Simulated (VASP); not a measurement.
Input of a VASP 6.6.1 run:

File INCAR:

```
PREC = Accurate ; ENCUT = 500
EDIFF = 1E-6 ; ISMEAR = 0
SIGMA = 0.05 ; LREAL = False
LASPH = True ; NELM = 120
ALGO = Normal ; ISIF = 2
LWAVE = False ; LCHARG = False
GGA = PS ; NBANDS = 26
GGA_COMPAT = False
```

Contents of KPOINTS:

```
Automatic mesh
0
Gamma
  6 6 6
```

Contents of POSCAR:

```
GaP
1.0
    0.0000000000     -2.7192251048     -2.7192251048
   -2.7192251048      0.0000000000     -2.7192251048
    2.7192251048      2.7192251048     -5.4384502097
Ga P
2 2
Direct
    0.0000000000      0.0000000000      0.0000000000
    0.5000000000      0.5000000000      0.5000000000
    0.3750000000      0.3750000000      0.8750000000
    0.8750000000      0.8750000000      0.3750000000
```

Potentials or basis: VASP PAW PBE potentials, release 64 (Ga_d, P).

Command:

```sh
$ cat potpaw_PBE.64/Ga_d/POTCAR potpaw_PBE.64/P/POTCAR > POTCAR
$ mpirun -np 1 vasp_std > vasp.out
```

Task: Estimate the band gap on the k mesh.

Result: 1.50 eV.

Task: Estimate the pressure.

Result: -0.3 GPa.

Caveat: the PAW data sets were made with another functional, which shifts forces and pressure a little. A k mesh can miss the band edges.

Time and hardware: the PBEsol single point behind this (4 atoms in its input) took 1.7 min on one MPI rank of Intel Xeon 8259CL. The host was shared, so the time is rough.
